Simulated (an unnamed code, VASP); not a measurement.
**One calculation of Sc2GaSbAs2, two programs**

```xyz
6
Lattice="4.3500 0.0000 0.0000 -2.1750 3.7672 0.0000 0.0000 0.0000 8.7404" Properties=species:S:1:pos:R:3 pbc="T T T"
Sc    0.0000    0.0000    2.3261
Sc    0.0000    0.0000    6.4143
Ga    0.0000    0.0000    0.0000
Sb    0.0000    0.0000    4.3702
As    0.0000    2.5115    4.3702
As    2.1750    1.2557    4.3702
```

Alike in both runs: task relaxation of cell and atoms; functional PBE; k mesh 6 × 6 × 2; occupations gaussian, width 0.1 eV; no spin polarisation.

|  | VASP | unnamed code |
| --- | --- | --- |
| version | VASP 6.6.1 | unnamed code |
| potentials or method | VASP PAW PBE potentials, release 64 (Sc_sv, Ga_d, Sb, As) | scalar-relativistic, plane waves, PAW |
| plane-wave cutoff (eV) | 600 | 420 |
| valence electrons in the cell | 50 | 80 |

|  | VASP | unnamed code | unnamed code less VASP |
| --- | --- | --- | --- |
| gap on the k mesh at the Fermi level, each at its own relaxed structure (eV) | none | none | - |
| relaxed volume (Å³/atom) | 39.22 | 39.31 | +0.096 |
| relaxed length of the cell vector where the two differ most in proportion (Å) | 4.970 | 4.982 | +0.0113 |

A gap of «none» marks a metal or a gap that the smearing closes. VASP's potentials hold 50 valence electrons a cell and the unnamed code's 80, so a difference there can come from the potentials and not from the codes.

Spin-orbit coupling is off throughout. Noted on VASP's run: the volume moved by over 15 %.

How long it took:

|  | VASP | unnamed code |
| --- | --- | --- |
| wall time | not given | 99 s |
| run on | 1 core | 1 thread |
| processor | Intel Xeon 8259CL | Arm Neoverse V2 |
| launch command | `mpirun -np 1 vasp_std > vasp.out` | `dft run input.yaml --threads 1 --pin off --max-ram 2560MiB --backend cpu --events-out ev --progress --plain --runs-dir out` |

Each run was timed once on a host shared with other jobs, which can slow it. The unnamed code's time covers its whole relaxation, of 12 steps. The unnamed code was a development build.
